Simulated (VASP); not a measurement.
# PrScO (P4mm) in VASP: relaxation of cell and atoms with PBE

Aim: the relaxation of cell and atoms of PrScO with PBE.

Everything below comes from runs of VASP 6.6.1. Logs are shortened: lines on timing, memory, paths and dates and some standing lists are left out, and cuts for length are marked.

## (1) The cell of the first run

It takes space group P4mm (No. 99, tetragonal). Conventional cell: a = 3.877 Å, b = 3.877 Å, c = 4.695 Å, α = 90.00°, β = 90.00°, γ = 90.00°. Pr (site symmetry 4mm) has 2 O at 2.00 to 2.70 Å within 2.7 Å. Within 3.7 Å of Sc (site symmetry 4mm) lie 4 O at 2.78 Å and 8 Pr at 3.54 to 3.68 Å. Within 2.8 Å of O (site symmetry 4mm) lie 2 Pr at 2.00 to 2.70 Å and 4 Sc at 2.78 Å.

The cell was generated, and may not be a known phase.

## (2) Relaxation of cell and atoms, PBE

Input file INCAR:

```
SYSTEM = PrScO
PREC = Accurate ; ENCUT = 600
EDIFF = 1E-7 ; ISMEAR = 0
SIGMA = 0.2 ; LREAL = .False.
LASPH = .True. ; NELM = 200
ALGO = Normal ; ISIF = 3
LWAVE = .False. ; LCHARG = .False.
GGA = PE ; IBRION = 2
NSW = 36 ; EDIFFG = -0.08
GGA_COMPAT = .False. ; NELMIN = 4
LMAXMIX = 6
```

Input file KPOINTS:

```
regular mesh
0
Gamma
  5 5 4
  0 0 0
```

Input file POSCAR:

```
PrScO
1.0
    3.8768499300      0.0000000000      0.0000000000
    0.0000000000      3.8768499300      0.0000000000
    0.0000000000      0.0000000000      4.6952989900
Pr Sc O
1 1 1
Direct
    0.0000000000      0.0000000000      0.7951136100
    0.5000000000      0.5000000000      0.2730828800
    0.0000000000      0.0000000000      0.3697592500
```

Potentials or basis: VASP PAW PBE potentials, release 64 (Pr_3, Sc_sv, O), 4f in core.

Started as:

```sh
$ cat potpaw_PBE.64/Pr_3/POTCAR potpaw_PBE.64/Sc_sv/POTCAR potpaw_PBE.64/O/POTCAR > POTCAR
$ mpirun -np 1 vasp_std > vasp.out
```

OUTCAR:

```text
SYSTEM = PrScO
   PREC = Accurate
   ENCUT = 600
   EDIFF = 1E-7
   ISMEAR = 0
   LREAL = .False.
   LASPH = .True.
   NELM = 200
   ISIF = 3
   GGA = PE
   IBRION = 2
   NSW = 36
   EDIFFG = -0.08
   NELMIN = 4

 ion  position               nearest neighbor table
   1  0.000  0.000  0.795-   3 2.00   3 2.70   2 3.54   2 3.54   2 3.54   2 3.54   2 3.68   2 3.68
                             2 3.68   2 3.68
   2  0.500  0.500  0.273-   1 3.54   1 3.54   1 3.54   1 3.54   1 3.68   1 3.68   1 3.68   1 3.68

   3  0.000  0.000  0.370-   1 2.00   1 2.70

  LATTYP: Found a simple tetragonal cell.
 ALAT       =     3.8768499300
 C/A-ratio  =     1.2111118756

  Lattice vectors:

 A1 = (   3.8768499300,   0.0000000000,   0.0000000000)
 A2 = (   0.0000000000,   3.8768499300,   0.0000000000)
 A3 = (   0.0000000000,   0.0000000000,   4.6952989900)

Analysis of symmetry for initial positions (statically):
=====================================================================
 Subroutine PRICEL returns:
 Original cell was already a primitive cell.

 Routine SETGRP: Setting up the symmetry group for a
 simple tetragonal supercell.

 Subroutine GETGRP returns: Found  8 space group operations
 (whereof  8 operations were pure point group operations)
 out of a pool of 16 trial point group operations.

The static configuration has the point symmetry C_4v.

Analysis of symmetry for dynamics (positions and initial velocities):
=====================================================================
 Subroutine PRICEL returns:
 Original cell was already a primitive cell.

 Routine SETGRP: Setting up the symmetry group for a
 simple tetragonal supercell.

 Subroutine GETGRP returns: Found  8 space group operations
 (whereof  8 operations were pure point group operations)
 out of a pool of 16 trial point group operations.

The dynamic configuration has the point symmetry C_4v.

 Subroutine INISYM returns: Found  8 space group operations
 (whereof  8 operations are pure point group operations),
 and found     1 'primitive' translations

----------------------------------------------------------------------------------------

                                     Primitive cell

  volume of cell :      70.5702

  direct lattice vectors                    reciprocal lattice vectors
     3.876849930  0.000000000  0.000000000     0.257941375  0.000000000  0.000000000
     0.000000000  3.876849930  0.000000000     0.000000000  0.257941375  0.000000000
     0.000000000  0.000000000  4.695298990     0.000000000  0.000000000  0.212978982

  length of vectors
     3.876849930  3.876849930  4.695298990     0.257941375  0.257941375  0.212978982

  position of ions in fractional coordinates (direct lattice)
     0.000000000  0.000000000  0.795113610
     0.500000000  0.500000000  0.273082880
     0.000000000  0.000000000  0.369759250

  ion indices of the primitive-cell ions
   primitive index   ion index
                 1           1
                 2           2
                 3           3

----------------------------------------------------------------------------------------

 KPOINTS: regular mesh

Automatic generation of k-mesh.
 Grid dimensions read from file:
 generate k-points for:    5    5    4

 Generating k-lattice:

  Cartesian coordinates                     Fractional coordinates (reciprocal lattice)
     0.051588275  0.000000000  0.000000000     0.200000000  0.000000000  0.000000000
     0.000000000  0.051588275  0.000000000     0.000000000  0.200000000  0.000000000
     0.000000000  0.000000000  0.053244746     0.000000000  0.000000000  0.250000000

  Length of vectors
     0.051588275  0.051588275  0.053244746

  Shift w.r.t. Gamma in fractional coordinates (k-lattice)
     0.000000000  0.000000000  0.000000000

 Subroutine IBZKPT returns following result:
 ===========================================

 Found     18 irreducible k-points:

 Following reciprocal coordinates:
            Coordinates               Weight
  0.000000  0.000000  0.000000      1.000000
  0.200000  0.000000  0.000000      4.000000
  0.400000  0.000000  0.000000      4.000000
  0.200000  0.200000  0.000000      4.000000
  0.400000  0.200000  0.000000      8.000000
  0.400000  0.400000  0.000000      4.000000
[... 10 lines left out ...]
  0.400000  0.200000  0.500000      8.000000
  0.400000  0.400000  0.500000      4.000000
   k-points           NKPTS =     18   k-points in BZ     NKDIM =     18   number of bands    NBANDS=     18
   number of dos      NEDOS =    301   number of ions     NIONS =      3
   total plane-waves  NPLWV =  40960
   dimension x,y,z NGX =    32 NGY =   32 NGZ =   40
   dimension x,y,z NGXF=    64 NGYF=   64 NGZF=   80
   ions per type =               1   1   1
   NGX,Y,Z   is equivalent  to a cutoff of  13.72, 13.72, 14.16 a.u.
   NGXF,Y,Z  is equivalent  to a cutoff of  27.44, 27.44, 28.33 a.u.
 SYSTEM =  PrScO
   PREC   = accura    normal or accurate (medium, high low for compatibility)
   ISTART =      0    job   : 0-new  1-cont  2-samecut
   ICHARG =      2    charge: 1-file 2-atom 10-const
   ISPIN  =      1    spin polarized calculation?
   LNONCOLLINEAR =      F non collinear calculations
   LSORBIT =      F    spin-orbit coupling
   LASPH  =      T    aspherical Exc in radial PAW
   ENCUT  =  600.0 eV  44.10 Ry    6.64 a.u.   7.74  7.74  9.38*2*pi/ulx,y,z
   NELM   =    200;   NELMIN=  4; NELMDL= -5     # of ELM steps
   EDIFF  = 0.1E-06   stopping-criterion for ELM
   LREAL  =      F    real-space projection
   EDIFFG = -.8E-01   stopping-criterion for IOM
   NSW    =     36    number of steps for IOM
   IBRION =      2    ionic relax: 0-MD 1-quasi-New 2-CG
   NFREE  =      1    steps in history (QN), initial steepest desc. (CG)
   ISIF   =      3    stress and relaxation
   ISYM   =      2    0-nonsym 1-usesym 2-fastsym
   POTIM  = 0.5000    time-step for ionic-motion
   TEBEG  =    0.0;   TEEND  =   0.0 temperature during run
   PSTRESS=    0.0 pullay stress
   NELECT =      28.0000    total number of electrons
   NUPDOWN=      -1.0000    fix difference up-down
   EMIN   =  10.00;   EMAX   =-10.00  energy-range for DOS
   EFERMI =   0.00;   METHOD = LEGACY
   ISMEAR =     0;   SIGMA  =   0.20  broadening in eV -4-tet -1-fermi 0-gaus
   EFERMI_NEDOS =   21; number of points for ismear=-14 and -15
   IALGO  =     38    algorithm
   IMIX   =      4    mixing-type and parameters
     AMIX     =   0.40;   BMIX     =  1.00
     AMIX_MAG =   1.60;   BMIX_MAG =  1.00
  volume/ion in A,a.u.               =      23.52       158.74
  Fermi-wavevector in a.u.,A,eV,Ry     =   1.202967  2.273278 19.689398  1.447130
  Thomas-Fermi vector in A             =   2.338734
   LORBIT       =      0    0 simple, 1 ext, 2 COOP (PROOUT), +10 PAW based schemes
   GGA     = PE    functional components
   LHFCALC =     F    Hartree Fock is set to
   AEXX    =    0.0000 exact exchange contribution
   IVDW    =     0    specifies the selected vdW correction
   LEPSILON=     F    determine dielectric tensor
   LRPA    =     F    only Hartree local field effects (RPA)
 conjugate gradient relaxation of ions
 non-spin polarized calculation
 Gauss-broadening in eV      SIGMA  =   0.20
  energy-cutoff  :      600.00
  volume of cell :       70.57
 maximum number of plane-waves:      2371
 NGX is ok and might be reduce to    32
   NGX = 15   NGY = 15   NGZ = 19

--------------------------------------- Ionic step        1  -------------------------------------------

 number of electron      27.9999994 magnetization

 Free energy of the ion-electron system (eV)
  ---------------------------------------------------
  ext. energy  EPLUGINS =         0.00000000
  ---------------------------------------------------
  free energy    TOTEN  =       -19.32684347 eV

  energy without entropy =      -19.25655005  energy(sigma->0) =      -19.29169676

------------------------ aborting loop because EDIFF is reached ----------------------------------------

  FORCE on cell =-STRESS in cart. coord.  units (eV):
  Direction    XX          YY          ZZ          XY          YZ          ZX
  --------------------------------------------------------------------------------------
  -------------------------------------------------------------------------------------
  Total       -3.3685583     -3.3685583      7.9264702      0.0000000      0.0000000     -0.0000000
  in kB      -76.4774541    -76.4774541    179.9571816      0.0000000      0.0000000     -0.0000000
  external PRESSURE =       9.0007578 kB  Pullay stress =       0.0000000 kB
[... 59 lines left out ...]
  energy  without entropy=      -20.0769488998  energy(sigma->0) =      -20.12461641

--------------------------------------- Ionic step        3  -------------------------------------------

 number of electron      28.0000001 magnetization

 E-fermi :   3.6635     XC(G=0):  -9.6518

 val. band max:        3.6608099767   @ k =   0.4000   0.2000   0.5000
 cond. band min:       3.7012157239   @ k =   0.2000   0.2000   0.2500
 fundamental gap:      0.0404057472
 Fermi energy:         3.6634507934

 k-point     1 :       0.0000    0.0000    0.0000
  band No.  band energies     occupation
      1     -46.7840      2.00000
      2     -32.6495      2.00000
      3     -25.3951      2.00000
      4     -25.3951      2.00000
      5     -25.3028      2.00000
      6     -14.9605      2.00000
[... 10 lines left out ...]
     17       4.6885      0.00000
     18       4.6885      0.00000
[... 385 lines left out ...]
  FREE ENERGIE OF THE ION-ELECTRON SYSTEM (eV)
  ---------------------------------------------------
  free  energy   TOTEN  =       -20.1809517824 eV

  energy  without entropy=      -20.0878168998  energy(sigma->0) =      -20.13438434

[... ionic steps 4 to 11 ...]

--------------------------------------- Ionic step       12  -------------------------------------------

 number of electron      27.9999998 magnetization

------------------------ aborting loop because EDIFF is reached ----------------------------------------

  FORCE on cell =-STRESS in cart. coord.  units (eV):
  Direction    XX          YY          ZZ          XY          YZ          ZX
  --------------------------------------------------------------------------------------
  -------------------------------------------------------------------------------------
  Total       -0.0688177     -0.0688177     -0.0977397      0.0000000     -0.0000000      0.0000000
  in kB       -1.9813395     -1.9813395     -2.8140391      0.0000000     -0.0000000      0.0000000
  external PRESSURE =      -2.2589060 kB  Pullay stress =       0.0000000 kB
[... 59 lines left out ...]
  energy  without entropy=      -21.4723885234  energy(sigma->0) =      -21.48334738

--------------------------------------- Ionic step       14  -------------------------------------------

 number of electron      27.9999998 magnetization

 Free energy of the ion-electron system (eV)
  ---------------------------------------------------
  ext. energy  EPLUGINS =         0.00000000
  ---------------------------------------------------
  free energy    TOTEN  =       -21.49572809 eV

  energy without entropy =      -21.47392336  energy(sigma->0) =      -21.48482573

 E-fermi :   5.3989     XC(G=0): -10.7924

 val. band max:        5.3684347599   @ k =   0.0000   0.0000   0.0000
 cond. band min:       5.6830426747   @ k =   0.2000   0.0000   0.5000
 fundamental gap:      0.3146079148
 Fermi energy:         5.3988844820

 k-point     1 :       0.0000    0.0000    0.0000
  band No.  band energies     occupation
      1     -44.6641      2.00000
      2     -30.8347      2.00000
      3     -23.2232      2.00000
      4     -23.2220      2.00000
      5     -23.2220      2.00000
      6     -14.5119      2.00000
[... 10 lines left out ...]
     17       7.0875      0.00000
     18       7.0875      0.00000
[... 385 lines left out ...]
  FREE ENERGIE OF THE ION-ELECTRON SYSTEM (eV)
  ---------------------------------------------------
  free  energy   TOTEN  =       -21.4957280923 eV

  energy  without entropy=      -21.4739233618  energy(sigma->0) =      -21.48482573

 reached required accuracy - stopping structural energy minimisation
```

Wall time 8.7 min (1 thread of Intel Xeon Platinum 8259CL at 2.50GHz (Skylake/Cascade Lake), shared host); peak memory 0.22 GiB.

What came out:

| Quantity | Value |
| --- | --- |
| Free energy | -21.4957 eV |
| Relaxed volume | 18.47 Å³/atom |
| Relaxed cell | a = 3.162 Å, b = 3.162 Å, c = 5.542 Å, α = 90.00°, β = 90.00°, γ = 90.00° |
| Space group after relaxing (to 0.1 Å) | P4/mmm (No. 123) |
| Energy gained by relaxing | 723.0 meV/atom |
| Ionic steps | 14 |
| Pressure after relaxing | 0.1 GPa |
| Largest force after relaxing | 0.064 eV/Å |
| Band gap on the k mesh | zero (bands 14 and 15 overlap by 1.49 eV) |

Forces in eV/Å, atoms in the order of the input:
```
Pr   0.000  0.000  0.020
Sc   0.000  0.000 -0.064
O    0.000  0.000  0.044
```

Step by step:
```
step  energy change (eV)  largest force (eV/Å)  pressure (GPa)  volume (Å³)
   1              0.0000                4.6127            0.90        70.57
   2             -0.8454                0.7764          -11.47        71.18
   3             -0.8541                0.8040          -11.51        71.17
   4             -1.8007                2.1610            2.79        55.07
   5             -1.8008                2.1386            2.45        55.26
   6             -2.0261                0.7782            7.12        52.49
   7             -2.0366                0.9461            5.94        52.94
   8             -2.1320                0.3121           -2.60        57.70
   9             -2.1369                0.4052           -1.19        56.77
  10             -2.1541                0.2787           -0.65        56.23
  11             -2.1646                0.1492            0.41        55.38
  12             -2.1674                0.1178           -0.23        55.65
  13             -2.1675                0.1202           -0.32        55.69
  14             -2.1689                0.0640            0.08        55.40
```

Final structure:
```yaml
crystal:
  lattice:
    - [3.16181, 0.00000, 0.00000]
    - [0.00000, 3.16181, 0.00000]
    - [0.00000, 0.00000, 5.54172]
  atoms:
    - { symbol: Pr, position: [0.00000, 0.00000, 0.81256] }
    - { symbol: Sc, position: [0.50000, 0.50000, 0.31403] }
    - { symbol: O, position: [0.00000, 0.00000, 0.31136] }
```

Caveat: the volume moved by over 15 % at a fixed basis, so the end points are rough; spin-orbit coupling is left out, which moves the levels of the heavy elements; the 4f electrons are frozen in the core, so they carry no moment and show no levels; the run has no spin polarisation; the relaxation stopped at a loose force limit of 0.08 eV/Å, so its end isn't a converged minimum.

The gap in the log of VASP goes by the Fermi energy; the results here count the filled bands.